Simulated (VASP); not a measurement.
# ZrS (Fm-3m) in VASP: notebook, part 2 of 2

VASP 6.6.1. The steps go on from the part before.

## (3) Single point, r2SCAN

This run uses another cell than the first one, of 18.91 Å³/atom.

Contents of POSCAR:

```
ZrS
1.0
    0.0000000000      2.6644011000      2.6644011000
    2.6644011000      0.0000000000      2.6644011000
    2.6644011000      2.6644011000      0.0000000000
Zr S
1 1
Direct
    0.0000000000      0.0000000000      0.0000000000
    0.5000000000      0.5000000000      0.5000000000
```

Contents of INCAR.step1:

```
SYSTEM = ZrS
  PREC = Accurate
  ENCUT = 520
  ISMEAR = -1
  SIGMA = 0.1
  LREAL = .FALSE.
  LASPH = .TRUE.
  NELM = 60
  NBANDS = 16
  GGA = PE
  ALGO = Normal
  EDIFF = 1E-4
  LWAVE = .TRUE.
  LCHARG = .FALSE.
```

Contents of INCAR.step2:

```
SYSTEM = ZrS
  PREC = Accurate
  ENCUT = 520
  EDIFF = 1E-7
  ISMEAR = -1
  SIGMA = 0.1
  LREAL = .FALSE.
  LASPH = .TRUE.
  NELM = 60
  ALGO = Normal
  ISIF = 2
  LWAVE = .FALSE.
  LCHARG = .FALSE.
  METAGGA = R2SCAN
  LMIXTAU = .TRUE.
  NBANDS = 16
  ISTART = 1
```

Contents of KPOINTS:

```
Automatic mesh
0
G
  11 11 11
  0 0 0
```

Potentials or basis: VASP PAW PBE potentials, release 64 (Zr_sv, S).

On the command line:

```sh
$ cat potpaw_PBE.64/Zr_sv/POTCAR potpaw_PBE.64/S/POTCAR > POTCAR
$ cp INCAR.step1 INCAR
$ mpirun -np 1 vasp_std > vasp.out
$ cp INCAR.step2 INCAR
$ mpirun -np 1 vasp_std > vasp.out
```

OUTCAR:

```text
SYSTEM = ZrS
   PREC = Accurate
   ENCUT = 520
   EDIFF = 1E-7
   ISMEAR = -1
   LREAL = .FALSE.
   LASPH = .TRUE.
   NELM = 60
   ISIF = 2
   METAGGA = R2SCAN
   ISTART = 1

 ion  position               nearest neighbor table
   1  0.000  0.000  0.000-   2 2.66   2 2.66   2 2.66   2 2.66   2 2.66   2 2.66
   2  0.500  0.500  0.500-   1 2.66   1 2.66   1 2.66   1 2.66   1 2.66   1 2.66

  LATTYP: Found a face centered cubic cell.
 ALAT       =     5.3288022000

  Lattice vectors:

 A1 = (   0.0000000000,   2.6644011000,   2.6644011000)
 A2 = (   2.6644011000,   0.0000000000,   2.6644011000)
 A3 = (   2.6644011000,   2.6644011000,   0.0000000000)

Analysis of symmetry for initial positions (statically):
=====================================================================
 Subroutine PRICEL returns:
 Original cell was already a primitive cell.

 Routine SETGRP: Setting up the symmetry group for a
 face centered cubic supercell.

 Subroutine GETGRP returns: Found 48 space group operations
 (whereof 48 operations were pure point group operations)
 out of a pool of 48 trial point group operations.

The static configuration has the point symmetry O_h .

Analysis of symmetry for dynamics (positions and initial velocities):
=====================================================================
 Subroutine PRICEL returns:
 Original cell was already a primitive cell.

 Routine SETGRP: Setting up the symmetry group for a
 face centered cubic supercell.

 Subroutine GETGRP returns: Found 48 space group operations
 (whereof 48 operations were pure point group operations)
 out of a pool of 48 trial point group operations.

The dynamic configuration has the point symmetry O_h .

 Subroutine INISYM returns: Found 48 space group operations
 (whereof 48 operations are pure point group operations),
[... 110 lines left out ...]
   EFERMI =   0.00;   METHOD = LEGACY
   ISMEAR =    -1;   SIGMA  =   0.10  broadening in eV -4-tet -1-fermi 0-gaus
   EFERMI_NEDOS =   21; number of points for ismear=-14 and -15
   IALGO  =     38    algorithm
   IMIX   =      4    mixing-type and parameters
     AMIX     =   0.40;   BMIX     =  1.00
     AMIX_MAG =   1.60;   BMIX_MAG =  1.00
  volume/ion in A,a.u.               =      18.91       127.64
  Fermi-wavevector in a.u.,A,eV,Ry     =   1.278074  2.415210 22.224758  1.633474
  Thomas-Fermi vector in A             =   2.410638
   LORBIT       =      0    0 simple, 1 ext, 2 COOP (PROOUT), +10 PAW based schemes
   METAGGA = R2SCAN    functional components
   LHFCALC =     F    Hartree Fock is set to
   AEXX    =    0.0000 exact exchange contribution
   IVDW    =     0    specifies the selected vdW correction
   LEPSILON=     F    determine dielectric tensor
   LRPA    =     F    only Hartree local field effects (RPA)
 non-spin polarized calculation
  energy-cutoff  :      520.00
  volume of cell :       37.83
 maximum number of plane-waves:      1030
   NGX = 13   NGY = 13   NGZ = 13

 number of electron      18.0000002 magnetization

 Free energy of the ion-electron system (eV)
  ---------------------------------------------------
  ext. energy  EPLUGINS =         0.00000000
  ---------------------------------------------------
  free energy    TOTEN  =       -33.84945053 eV

  energy without entropy =      -33.79756310  energy(sigma->0) =      -33.82350681

 E-fermi :  10.3995     XC(G=0): -11.7208

 val. band max:       10.3869959031   @ k =   0.2727   0.1818   0.0909
 cond. band min:      10.4062212914   @ k =  -0.4545   0.1818   0.0000
 fundamental gap:      0.0192253884
 Fermi energy:        10.3994741809

 k-point     1 :       0.0000    0.0000    0.0000
  band No.  band energies     occupation
      1     -41.5800      2.00000
      2     -18.8582      2.00000
      3     -18.8582      2.00000
      4     -18.8582      2.00000
      5      -6.1902      2.00000
      6       6.4233      2.00000
[... 433 lines left out ...]
      3     -18.9159      2.00000
      4     -18.8685      2.00000
      5      -5.3902      2.00000
      6       3.4855      2.00000
[... 8 lines left out ...]
     15      18.5121      0.00000
     16      18.7019      0.00000

 [... further k-points ...]

------------------------ aborting loop because EDIFF is reached ----------------------------------------

  FORCE on cell =-STRESS in cart. coord.  units (eV):
  Direction    XX          YY          ZZ          XY          YZ          ZX
  --------------------------------------------------------------------------------------
  -------------------------------------------------------------------------------------
  Total       -1.6791553     -1.6791553     -1.6791553     -0.0000000     -0.0000000     -0.0000000
  in kB      -71.1168727    -71.1168727    -71.1168727     -0.0000000     -0.0000000     -0.0000000
  external PRESSURE =     -71.1168727 kB  Pullay stress =       0.0000000 kB

 VOLUME and BASIS-vectors are now :
 -----------------------------------------------------------------------------
  energy-cutoff  :      520.00
  volume of cell :       37.83
      direct lattice vectors                 reciprocal lattice vectors
     0.000000000  2.664401100  2.664401100    -0.187659433  0.187659433  0.187659433
     2.664401100  0.000000000  2.664401100     0.187659433 -0.187659433  0.187659433
     2.664401100  2.664401100  0.000000000     0.187659433  0.187659433 -0.187659433

 POSITION                                       TOTAL-FORCE (eV/Angst)
 -----------------------------------------------------------------------------------
      0.00000      0.00000      0.00000        -0.000000      0.000000     -0.000000
      2.66440      2.66440      2.66440         0.000000     -0.000000      0.000000
 -----------------------------------------------------------------------------------
    total drift:                                0.000000      0.000000      0.000000

  FREE ENERGIE OF THE ION-ELECTRON SYSTEM (eV)
  ---------------------------------------------------
  free  energy   TOTEN  =       -33.8494505262 eV

  energy  without entropy=      -33.7975631018  energy(sigma->0) =      -33.82350681
```

OSZICAR.step1:

```text
N       E                     dE             d eps       ncg     rms          rms(c)
DAV:   1     0.120927410205E+03    0.12093E+03   -0.94669E+03  1792   0.109E+03
DAV:   2    -0.109638861797E+02   -0.13189E+03   -0.12640E+03  2352   0.278E+02
DAV:   3    -0.162758213793E+02   -0.53119E+01   -0.52729E+01  2840   0.492E+01
DAV:   4    -0.163605524618E+02   -0.84731E-01   -0.84697E-01  2264   0.561E+00
DAV:   5    -0.163627123785E+02   -0.21599E-02   -0.21599E-02  2696   0.643E-01    0.134E+01
DAV:   6    -0.154141321397E+02    0.94858E+00   -0.21096E+00  2168   0.966E+00    0.608E+00
DAV:   7    -0.153876226262E+02    0.26510E-01   -0.19022E-01  2504   0.276E+00    0.280E+00
DAV:   8    -0.153839379600E+02    0.36847E-02   -0.32377E-02  2056   0.114E+00    0.635E-01
DAV:   9    -0.153827476760E+02    0.11903E-02   -0.26215E-03  2192   0.299E-01    0.274E-01
DAV:  10    -0.153828539937E+02   -0.10632E-03   -0.35006E-04  2000   0.181E-01    0.166E-01
DAV:  11    -0.153827635770E+02    0.90417E-04   -0.30284E-04  2072   0.107E-01
   1 F= -.15382764E+02 E0= -.15355752E+02  d E =-.540229E-01
```

Wall time 3.5 min (1 thread of Intel Xeon 8259CL, shared host); peak memory 0.19 GiB.

What came out:

```
Free energy            : -33.8495 eV
Pressure               : -7.1 GPa
Band gap on the k mesh : zero (bands 9 and 10 overlap by 2.60 eV)
```

Caveat: the cell stands under tension; the PAW data sets were made with another functional, which shifts forces and pressure a little.

## (4) Relaxation of cell and atoms, r2SCAN

This run uses another cell than the first one, of 18.09 Å³/atom.

Contents of POSCAR:

```
ZrS
1.0
    0.0000000000      2.6250000000      2.6250000000
    2.6250000000      0.0000000000      2.6250000000
    2.6250000000      2.6250000000      0.0000000000
Zr S
1 1
Direct
    0.0000000000      0.0000000000      0.0000000000
    0.5000000000      0.5000000000      0.5000000000
```

Contents of INCAR.step1:

```
SYSTEM = ZrS
ALGO = Normal
EDIFF = 1E-4
ENCUT = 600
GGA = PE
ISMEAR = -1
LASPH = .True.
LCHARG = .False.
LREAL = .False.
LWAVE = .True.
NELM = 80
PREC = Accurate
SIGMA = 0.1
```

Contents of INCAR.step2:

```
SYSTEM = ZrS
ALGO = Normal
EDIFF = 1E-6
EDIFFG = -0.01
ENCUT = 600
IBRION = 2
ISIF = 3
ISMEAR = -1
ISTART = 1
LASPH = .True.
LCHARG = .False.
LMIXTAU = .True.
LREAL = .False.
LWAVE = .False.
METAGGA = R2SCAN
NELM = 80
NSW = 80
PREC = Accurate
SIGMA = 0.1
```

Contents of KPOINTS:

```
k-points
0
Gamma
  10 10 10
  0 0 0
```

On the command line:

```sh
$ cat potpaw_PBE.64/Zr_sv/POTCAR potpaw_PBE.64/S/POTCAR > POTCAR
$ cp INCAR.step1 INCAR
$ mpirun -np 1 vasp_std > vasp.out
$ cp INCAR.step2 INCAR
$ mpirun -np 1 vasp_std > vasp.out
```

It took 7.8 min on 1 thread of Intel Xeon 8259CL, shared host; peak memory 0.2 GiB.

The run converged. Its results:

| Property | Result |
| --- | --- |
| Free energy | -33.9098 eV |
| Relaxed volume | 17.84 Å³/atom |
| Relaxed cell | a = 3.695 Å, b = 3.695 Å, c = 3.695 Å, α = 60.00°, β = 60.00°, γ = 60.00° |
| Space group after relaxing (to 0.1 Å) | Fm-3m (No. 225) |
| Energy gained by relaxing | 1.5 meV/atom |
| Ionic steps | 3 |
| Pressure after relaxing | 0.0 GPa |

Step by step:
| step | energy change (eV) | largest force (eV/Å) | pressure (GPa) | volume (Å³) |
| --- | --- | --- | --- | --- |
| 1 | 0.0000 | 0.0000 | -1.91 | 36.18 |
| 2 | 0.0016 | 0.0000 | 2.52 | 35.06 |
| 3 | -0.0031 | 0.0000 | -0.01 | 35.67 |

Final structure:
```cif
data_structure
_symmetry_space_group_name_H-M 'P 1'
_symmetry_Int_Tables_number 1
_cell_length_a 3.6949
_cell_length_b 3.6949
_cell_length_c 3.6949
_cell_angle_alpha 60.000
_cell_angle_beta 60.000
_cell_angle_gamma 60.000
_cell_volume 35.67
loop_
_atom_site_label
_atom_site_type_symbol
_atom_site_fract_x
_atom_site_fract_y
_atom_site_fract_z
_atom_site_occupancy
Zr1 Zr 0.00000 0.00000 0.00000 1
S1 S 0.50000 0.50000 0.50000 1
```

Levels at points of the mesh, in eV from the Fermi level:
| k point | band 6 | band 7 | band 8 | band 9 | band 10 | band 11 | band 12 | band 13 |
| --- | --- | --- | --- | --- | --- | --- | --- | --- |
| (0.00, 0.00, 0.00) | -4.01 | -4.01 | -4.01 | -1.48 | -1.48 | -1.48 | -0.73 | -0.73 |
| (0.50, 0.00, 0.00) | -8.60 | -6.52 | -6.52 | 1.50 | 1.50 | 1.87 | 2.08 | 5.88 |
| (0.50, 0.50, 0.00) | -6.81 | -4.99 | -4.99 | -3.62 | 0.52 | 2.42 | 2.42 | 3.08 |

Caveat: the highest band is partly filled, so the run has too few bands; the PAW data sets were made with another functional, which shifts forces and pressure a little.

## (5) Relaxation of the atoms, r2SCAN

This run uses another cell than the first one, of 16.77 Å³/atom.

Contents of POSCAR:

```
ZrS
1.0
    0.0000000000      2.5598053000      2.5598053000
    2.5598053000      0.0000000000      2.5598053000
    2.5598053000      2.5598053000      0.0000000000
Zr S
1 1
Direct
    0.0000000000      0.0000000000      0.0000000000
    0.5000000000      0.5000000000      0.5000000000
```

Contents of INCAR.step1:

```
SYSTEM = ZrS
ALGO = Normal ; EDIFF = 1E-4
ENCUT = 520 ; GGA = PE
ISMEAR = -1 ; LASPH = .TRUE.
LCHARG = .FALSE. ; LREAL = .FALSE.
LWAVE = .TRUE. ; NELM = 80
PREC = Accurate ; SIGMA = 0.1
```

Contents of INCAR.step2:

```
SYSTEM = ZrS
ALGO = Normal ; EDIFF = 1E-7
EDIFFG = -0.01 ; ENCUT = 520
IBRION = 2 ; ISIF = 2
ISMEAR = -1 ; ISTART = 1
LASPH = .TRUE. ; LCHARG = .FALSE.
LMIXTAU = .TRUE. ; LREAL = .FALSE.
LWAVE = .FALSE. ; METAGGA = R2SCAN
NELM = 80 ; NSW = 50
PREC = Accurate ; SIGMA = 0.1
```

Contents of KPOINTS:

```
k-points
0
G
  11 11 11
  0 0 0
```

On the command line:

```sh
$ cat potpaw_PBE.64/Zr_sv/POTCAR potpaw_PBE.64/S/POTCAR > POTCAR
$ cp INCAR.step1 INCAR
$ mpirun -np 1 vasp_std > vasp.out
$ cp INCAR.step2 INCAR
$ mpirun -np 1 vasp_std > vasp.out
```

Run time: 2.9 min. Hardware: 1 thread of Intel Xeon 8259CL, shared host; peak memory 0.18 GiB.

It converged, with:

```
Free energy             : -33.8355 eV
Pressure after relaxing : 9.9 GPa
```

Final structure:
```
Zr S
1.0
     0.00000    2.55981    2.55981
     2.55981    0.00000    2.55981
     2.55981    2.55981    0.00000
Zr S
1 1
Direct
  0.00000 0.00000 0.00000
  0.50000 0.50000 0.50000
```

Levels at points of the mesh, in eV from the Fermi level:
| k point | band 7 | band 8 | band 9 | band 10 | band 11 | band 12 |
| --- | --- | --- | --- | --- | --- | --- |
| (0.00, 0.00, 0.00) | -4.00 | -4.00 | -1.60 | -1.60 | -1.60 | -0.79 |

Caveat: the relaxation stopped at its first step, so nothing moved; the highest band is partly filled, so the run has too few bands; the PAW data sets were made with another functional, which shifts forces and pressure a little.

## (6) Summary

```csv
task,cell,k mesh,cutoff (eV),gap on the mesh (eV),pressure (GPa)
single point,"a = 3.744 Å, angles 60.0°, 2 atoms",11 × 11 × 11,520,none,-5.0
single point,"a = 3.768 Å, angles 60.0°, 2 atoms",11 × 11 × 11,520,none,-7.1
relaxation of cell and atoms,"relaxed from a = 3.712 Å, angles 60.0°, 2 atoms",10 × 10 × 10,600,-,0.0
relaxation of the atoms,"atoms relaxed from a = 3.620 Å, angles 60.0°, 2 atoms",11 × 11 × 11,520,-,9.9
```

Alike in all rows: level r2SCAN; potentials or basis VASP PAW PBE potentials, release 64 (Zr_sv, S); no spin polarisation; smearing fermi-dirac 0.1 eV.

Caveats: the PAW data sets were made with another functional, which shifts forces and pressure a little; the cell stands under tension (at least some runs); the highest band is partly filled, so the run has too few bands (at least some runs); the relaxation stopped at its first step, so nothing moved (at least some runs).

Absolute energies hang on the potentials; compare differences alone.

The gap in the log of VASP goes by the Fermi energy; the results here count the filled bands.